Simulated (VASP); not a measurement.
Crystal: Yb.

```xyz
1
Lattice="0.0000 2.7431 2.7431 2.7431 0.0000 2.7431 2.7431 2.7431 0.0000" Properties=species:S:1:pos:R:3 pbc="T T T"
Yb    0.0000    0.0000    0.0000
```

```yaml
Program: VASP 6.6.1
Task: relaxation of cell and atoms
Functional: LDA
Potentials_or_basis: VASP PAW PBE potentials, release 64 (Yb)
Cutoff: 600 eV
k_mesh: 7 × 7 × 7
Occupations: fermi-dirac, width 0.05 eV
Spin: no spin polarisation
```

At the start: pressure -4.5 GPa; volume 41.28 Å³/atom.

Task: How do energy, volume and symmetry change on relaxing?

Result: Over 7 steps the energy falls by 226.4 meV/atom and the volume is 29.45 Å³/atom (-28.7 %); space group Fm-3m (No. 225, to 0.1 Å) before and after.

The path:
```tsv
step	energy change (eV)	largest force (eV/Å)	pressure (GPa)	volume (Å³)
1	0.0000	0.0000	-4.46	41.28
2	-0.1650	0.0000	-3.32	34.78
3	-0.2225	0.0000	-0.77	30.57
4	-0.2263	0.0000	-0.29	29.55
5	-0.2259	0.0000	0.45	28.94
6	-0.2264	0.0000	0.15	29.31
7	-0.2264	0.0000	0.00	29.45
```

Final structure:
```
CELL_PARAMETERS angstrom
0.00000 2.45102 2.45102
2.45102 0.00000 2.45102
2.45102 2.45102 0.00000
ATOMIC_POSITIONS crystal
Yb 0.00000 0.00000 0.00000
```

Caveat: the volume moved by over 15 % at a fixed basis, so the end points are rough; the PAW data sets were made with another functional, which shifts forces and pressure a little.

Run time: the LDA cell relaxation behind this took 5 min on one MPI rank of Intel Xeon (Emerald Rapids). Command: `mpirun -np 1 vasp_std > vasp.out`. The host was shared with other jobs.
